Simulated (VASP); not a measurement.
# AlCo (rocksalt type) (Fm-3m) in VASP: further runs, part 2 of 2

VASP 6.6.1. The steps go on from the part before.

### Step 5. Relaxation of cell and atoms, LDA

This run uses another cell than the first one, of 14.06 Å³/atom.

Input file INCAR:

```
PREC     = Accurate       # precision mode
ENCUT    = 600            # plane-wave cutoff, eV
EDIFF    = 1E-6           # SCF threshold, eV
ISMEAR   = -1             # smearing method
SIGMA    = 0.08           # smearing width, eV
LREAL    = False          # projectors in reciprocal space
LASPH    = True           # aspherical terms in the spheres
NELM     = 100            # most SCF steps
ALGO     = Normal         # electronic algorithm
ISIF     = 3              # what is computed and relaxed
LWAVE    = False          # write WAVECAR
LCHARG   = False          # write CHGCAR
IBRION   = 2              # ionic algorithm
NSW      = 60             # ionic steps
EDIFFG   = -0.005         # ionic threshold
```

Input file KPOINTS:

```
Automatic mesh
0
Gamma
  15 15 15
```

Input file POSCAR:

```
AlCo
1.0
    0.0000000000      2.4137972614      2.4137972614
    2.4137972614      0.0000000000      2.4137972614
    2.4137972614      2.4137972614      0.0000000000
Co Al
1 1
Direct
    0.0000000000      0.0000000000      0.0000000000
    0.5000000000      0.5000000000      0.5000000000
```

Potentials or basis: VASP PAW LDA potentials, release 64 (Co, Al).

On the command line:

```sh
$ cat potpaw_LDA.64/Co/POTCAR potpaw_LDA.64/Al/POTCAR > POTCAR
$ mpirun -np 1 vasp_std > vasp.out
```

OUTCAR:

```text
PREC = Accurate
   ENCUT = 600
   EDIFF = 1E-6
   ISMEAR = -1
   LREAL = False
   LASPH = True
   NELM = 100
   ISIF = 3
   IBRION = 2
   NSW = 60
   EDIFFG = -0.005

 ion  position               nearest neighbor table
   1  0.000  0.000  0.000-   2 2.41   2 2.41   2 2.41   2 2.41   2 2.41   2 2.41
   2  0.500  0.500  0.500-   1 2.41   1 2.41   1 2.41   1 2.41   1 2.41   1 2.41

  LATTYP: Found a face centered cubic cell.
 ALAT       =     4.8275945228

  Lattice vectors:

 A1 = (   0.0000000000,   2.4137972614,   2.4137972614)
 A2 = (   2.4137972614,   0.0000000000,   2.4137972614)
 A3 = (   2.4137972614,   2.4137972614,   0.0000000000)

Analysis of symmetry for initial positions (statically):
=====================================================================
 Subroutine PRICEL returns:
 Original cell was already a primitive cell.

 Routine SETGRP: Setting up the symmetry group for a
 face centered cubic supercell.

 Subroutine GETGRP returns: Found 48 space group operations
 (whereof 48 operations were pure point group operations)
 out of a pool of 48 trial point group operations.

The static configuration has the point symmetry O_h .

Analysis of symmetry for dynamics (positions and initial velocities):
=====================================================================
 Subroutine PRICEL returns:
 Original cell was already a primitive cell.

 Routine SETGRP: Setting up the symmetry group for a
 face centered cubic supercell.

 Subroutine GETGRP returns: Found 48 space group operations
 (whereof 48 operations were pure point group operations)
 out of a pool of 48 trial point group operations.

The dynamic configuration has the point symmetry O_h .

 Subroutine INISYM returns: Found 48 space group operations
 (whereof 48 operations are pure point group operations),
 and found     1 'primitive' translations

----------------------------------------------------------------------------------------

                                     Primitive cell

  volume of cell :      28.1276

  direct lattice vectors                    reciprocal lattice vectors
     0.000000000  2.413797261  2.413797261    -0.207142500  0.207142500  0.207142500
     2.413797261  0.000000000  2.413797261     0.207142500 -0.207142500  0.207142500
     2.413797261  2.413797261  0.000000000     0.207142500  0.207142500 -0.207142500

  length of vectors
     3.413624824  3.413624824  3.413624824     0.358781335  0.358781335  0.358781335

  position of ions in fractional coordinates (direct lattice)
     0.000000000  0.000000000  0.000000000
     0.500000000  0.500000000  0.500000000

  ion indices of the primitive-cell ions
   primitive index   ion index
                 1           1
                 2           2

----------------------------------------------------------------------------------------

 KPOINTS: Automatic mesh

Automatic generation of k-mesh.
 Grid dimensions read from file:
 generate k-points for:   15   15   15

 Generating k-lattice:

  Cartesian coordinates                     Fractional coordinates (reciprocal lattice)
    -0.013809500  0.013809500  0.013809500     0.066666667  0.000000000  0.000000000
[... 47 lines left out ...]
   NGX,Y,Z   is equivalent  to a cutoff of  13.64, 13.64, 13.64 a.u.
   NGXF,Y,Z  is equivalent  to a cutoff of  27.27, 27.27, 27.27 a.u.
 SYSTEM =  unknown system
   PREC   = accura    normal or accurate (medium, high low for compatibility)
   ISTART =      0    job   : 0-new  1-cont  2-samecut
   ICHARG =      2    charge: 1-file 2-atom 10-const
   ISPIN  =      1    spin polarized calculation?
   LNONCOLLINEAR =      F non collinear calculations
   LSORBIT =      F    spin-orbit coupling
   LASPH  =      T    aspherical Exc in radial PAW
   ENCUT  =  600.0 eV  44.10 Ry    6.64 a.u.   6.82  6.82  6.82*2*pi/ulx,y,z
   NELM   =    100;   NELMIN=  2; NELMDL= -5     # of ELM steps
   EDIFF  = 0.1E-05   stopping-criterion for ELM
   LREAL  =      F    real-space projection
   EDIFFG = -.5E-02   stopping-criterion for IOM
   NSW    =     60    number of steps for IOM
   IBRION =      2    ionic relax: 0-MD 1-quasi-New 2-CG
   NFREE  =      1    steps in history (QN), initial steepest desc. (CG)
   ISIF   =      3    stress and relaxation
   ISYM   =      2    0-nonsym 1-usesym 2-fastsym
   POTIM  = 0.5000    time-step for ionic-motion
   TEBEG  =    0.0;   TEEND  =   0.0 temperature during run
   PSTRESS=    0.0 pullay stress
   NELECT =      12.0000    total number of electrons
   NUPDOWN=      -1.0000    fix difference up-down
   EMIN   =  10.00;   EMAX   =-10.00  energy-range for DOS
   EFERMI =   0.00;   METHOD = LEGACY
   ISMEAR =    -1;   SIGMA  =   0.08  broadening in eV -4-tet -1-fermi 0-gaus
   EFERMI_NEDOS =   21; number of points for ismear=-14 and -15
   IALGO  =     38    algorithm
   IMIX   =      4    mixing-type and parameters
     AMIX     =   0.40;   BMIX     =  1.00
     AMIX_MAG =   1.60;   BMIX_MAG =  1.00
  volume/ion in A,a.u.               =      14.06        94.91
  Fermi-wavevector in a.u.,A,eV,Ry     =   1.232417  2.328931 20.665242  1.518852
  Thomas-Fermi vector in A             =   2.367188
   LORBIT       =      0    0 simple, 1 ext, 2 COOP (PROOUT), +10 PAW based schemes
   GGA     = CA    functional components
   LHFCALC =     F    Hartree Fock is set to
   AEXX    =    0.0000 exact exchange contribution
   IVDW    =     0    specifies the selected vdW correction
   LEPSILON=     F    determine dielectric tensor
   LRPA    =     F    only Hartree local field effects (RPA)
 conjugate gradient relaxation of ions
 non-spin polarized calculation
  energy-cutoff  :      600.00
  volume of cell :       28.13
 maximum number of plane-waves:       955
   NGX = 13   NGY = 13   NGZ = 13

--------------------------------------- Ionic step        1  -------------------------------------------

 number of electron      12.0000003 magnetization

 Free energy of the ion-electron system (eV)
  ---------------------------------------------------
  ext. energy  EPLUGINS =         0.00000000
  ---------------------------------------------------
  free energy    TOTEN  =       -11.88907701 eV

  energy without entropy =      -11.85123209  energy(sigma->0) =      -11.87015455

------------------------ aborting loop because EDIFF is reached ----------------------------------------

  FORCE on cell =-STRESS in cart. coord.  units (eV):
  Direction    XX          YY          ZZ          XY          YZ          ZX
  --------------------------------------------------------------------------------------
  -------------------------------------------------------------------------------------
  Total       -1.8608469     -1.8608469     -1.8608469      0.0000000     -0.0000000      0.0000000
  in kB     -105.9958517   -105.9958517   -105.9958517      0.0000000     -0.0000000      0.0000000
  external PRESSURE =    -105.9958517 kB  Pullay stress =       0.0000000 kB
[... 59 lines left out ...]
--------------------------------------- Ionic step        3  -------------------------------------------

 number of electron      11.9999998 magnetization

 Free energy of the ion-electron system (eV)
  ---------------------------------------------------
  ext. energy  EPLUGINS =         0.00000000
  ---------------------------------------------------
  free energy    TOTEN  =       -11.97717062 eV

  energy without entropy =      -11.94653070  energy(sigma->0) =      -11.96185066

 E-fermi :   8.8348     XC(G=0): -11.9224

 val. band max:        8.8168772527   @ k =  -0.4000   0.3333   0.0667
 cond. band min:       8.8374137515   @ k =  -0.3333   0.4667   0.2000
 fundamental gap:      0.0205364988
 Fermi energy:         8.8347882255

 k-point     1 :       0.0000    0.0000    0.0000
  band No.  band energies     occupation
      1      -1.2866      2.00000
      2       7.2470      2.00000
      3       7.2470      2.00000
      4       7.2470      2.00000
      5       7.4091      2.00000
      6       7.4091      2.00000
      7      16.5144      0.00000
      8      16.5144      0.00000
      9      16.5144      0.00000
     10      20.4740      0.00000
[... 287 lines left out ...]
 k-point    24 :       0.2000    0.1333    0.0000
  band No.  band energies     occupation
      1      -0.4560      2.00000
      2       6.9142      2.00000
      3       7.0080      2.00000
      4       7.3367      2.00000
      5       7.4450      2.00000
      6       7.5814      2.00000
      7      14.0473      0.00000
      8      14.7662      0.00000
      9      16.5558      0.00000
     10      18.3112      0.00000

 [... further k-points ...]

------------------------ aborting loop because EDIFF is reached ----------------------------------------

  FORCE on cell =-STRESS in cart. coord.  units (eV):
  Direction    XX          YY          ZZ          XY          YZ          ZX
  --------------------------------------------------------------------------------------
  -------------------------------------------------------------------------------------
  Total       -0.0050267     -0.0050267     -0.0050267      0.0000000     -0.0000000      0.0000000
  in kB       -0.3136353     -0.3136353     -0.3136353      0.0000000     -0.0000000      0.0000000
  external PRESSURE =      -0.3136353 kB  Pullay stress =       0.0000000 kB
[... 17 lines left out ...]
  FREE ENERGIE OF THE ION-ELECTRON SYSTEM (eV)
  ---------------------------------------------------
  free  energy   TOTEN  =       -11.9771706217 eV

  energy  without entropy=      -11.9465306976  energy(sigma->0) =      -11.96185066

 reached required accuracy - stopping structural energy minimisation
```

It took 2.1 min on 1 thread of Intel Xeon 8259CL, shared host; peak memory 0.19 GiB.

Results:

* Free energy: -11.9772 eV
* Relaxed volume: 12.84 Å³/atom
* Relaxed cell: a = 3.312 Å, b = 3.312 Å, c = 3.312 Å, α = 60.00°, β = 60.00°, γ = 60.00°
* Space group after relaxing (to 0.1 Å): Fm-3m (No. 225)
* Energy gained by relaxing: 44.0 meV/atom
* Ionic steps: 3
* Pressure after relaxing: 0.0 GPa
* Band gap on the k mesh: zero (bands 6 and 7 overlap by 0.11 eV)

The path:
```csv
step,energy change (eV),largest force (eV/Å),pressure (GPa),volume (Å³)
1,0.0000,0.0000,-10.60,28.13
2,-0.0626,0.0000,7.20,24.51
3,-0.0881,0.0000,-0.03,25.68
```

Final structure:
```
CELL_PARAMETERS angstrom
0.00000 2.34159 2.34159
2.34159 0.00000 2.34159
2.34159 2.34159 0.00000
ATOMIC_POSITIONS crystal
Co 0.00000 0.00000 0.00000
Al 0.50000 0.50000 0.50000
```

Caveat: the run has no spin polarisation. Spin polarisation is off, so any magnetic state and its effect on volume and gap are missing.

### Step 6. The runs side by side

```csv
task,cell,cutoff (eV),gap on the mesh (eV),pressure (GPa)
single point,"a = 3.242 Å, angles 60.0°, 2 atoms",520,none,10.3
single point,"a = 3.310 Å, angles 60.0°, 2 atoms",520,none,0.3
relaxation of cell and atoms,"relaxed from a = 3.414 Å, angles 60.0°, 2 atoms",600,none,0.0
```

Alike in all rows: level LDA; potentials or basis VASP PAW LDA potentials, release 64 (Co, Al); no spin polarisation; k mesh 15 × 15 × 15; smearing fermi-dirac 0.08 eV.

Caveats: the run has no spin polarisation; the cell stands under pressure (at least some runs).

Absolute energies hang on the potentials; compare differences alone.
